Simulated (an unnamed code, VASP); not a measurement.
**Two plane-wave programs on AlN**

```
CELL_PARAMETERS angstrom
0.00000 2.03527 2.03527
2.03527 0.00000 2.03527
2.03527 2.03527 0.00000
ATOMIC_POSITIONS crystal
Al 0.00000 0.00000 0.00000
N 0.50000 0.50000 0.50000
```

Alike in both runs: task single point; functional PBE; k mesh 14 × 14 × 14; occupations gaussian, width 0.05 eV; no spin polarisation.

```csv
,VASP,unnamed code
version,VASP 6.6.1,unnamed code
potentials or method,"VASP PAW PBE potentials, release 64 (Al, N)","scalar-relativistic, plane waves, PAW"
plane-wave cutoff (eV),600,420
valence electrons in the cell,8,8
```

```tsv
	VASP	unnamed code	unnamed code less VASP
gap on the k mesh at the Fermi level (eV)	4.41	4.44	+0.022
least direct gap on the mesh (eV)	5.39	5.38	-0.011
pressure (GPa)	-0.4	0.0	+0.43
```

With one functional, cell and mesh, what is left measures potentials, basis and numerics.

Time and hardware:

|  | VASP | unnamed code |
| --- | --- | --- |
| wall time | not given | 0.32 s |
| run on | 1 core | 8 threads |
| processor | Intel Xeon 8259CL | Arm Neoverse V1 |
| launch command | `mpirun -np 1 vasp_std > vasp.out` | `dft run input.yaml --threads 8 --pin off --max-ram 15360MiB --backend cpu --events-out ev --progress --plain --runs-dir out` |

Each time is that of a single run on a shared host, so it is rough. A run may also have computed things that aren't shown. The unnamed code was a development build.
